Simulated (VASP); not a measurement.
## Sn: single point with PBEsol

The system is Sn.

```
CELL_PARAMETERS angstrom
-1.72654 1.77555 2.33834
1.72654 -1.77555 2.33834
1.72654 1.77555 -2.33834
ATOMIC_POSITIONS crystal
Sn 0.00000 0.00000 0.00000
```

* Program: VASP 6.6.1
* Task: single point
* Functional: PBEsol
* Potentials or basis: VASP PAW PBE potentials, release 64 (Sn_d)
* Cutoff: 500 eV
* k mesh: 3 × 3 × 4
* Occupations: gaussian, width 0.05 eV
* Spin: no spin polarisation

```yaml
Pressure: -4.9 GPa
Band_gap_on_the_k_mesh: zero (bands 7 and 8 overlap by 8.93 eV)
```

Stress tensor (GPa, compression positive):
```
-11.62   0.00   0.00
  0.00  -7.50   0.00
  0.00   0.00   4.27
```

Levels at points of the mesh, in eV from the Fermi level:
| k point | band 3 | band 4 | band 5 | band 6 | band 7 | band 8 | band 9 | band 10 | band 11 | band 12 |
| --- | --- | --- | --- | --- | --- | --- | --- | --- | --- | --- |
| (0.00, 0.00, 0.00) | -21.39 | -21.36 | -21.29 | -10.70 | 7.09 | 7.25 | 7.62 | 10.71 | 11.23 | 11.71 |
| (0.00, 0.00, 0.50) | -21.27 | -21.26 | -21.22 | -5.15 | -3.50 | 2.15 | 2.50 | 5.60 | 6.01 | 19.20 |

Run time: 8 s on 1 thread of Intel(R) Xeon(R) Processor (Emerald Rapids), on a shared host, peak memory 0.15 GiB.

Caveat: the k points lie up to 0.66 Å⁻¹ apart, too coarse for converged energies and pressures of a metal; the PAW data sets were made with another functional, which shifts forces and pressure a little; spin-orbit coupling is left out, which moves the levels of the heavy elements.
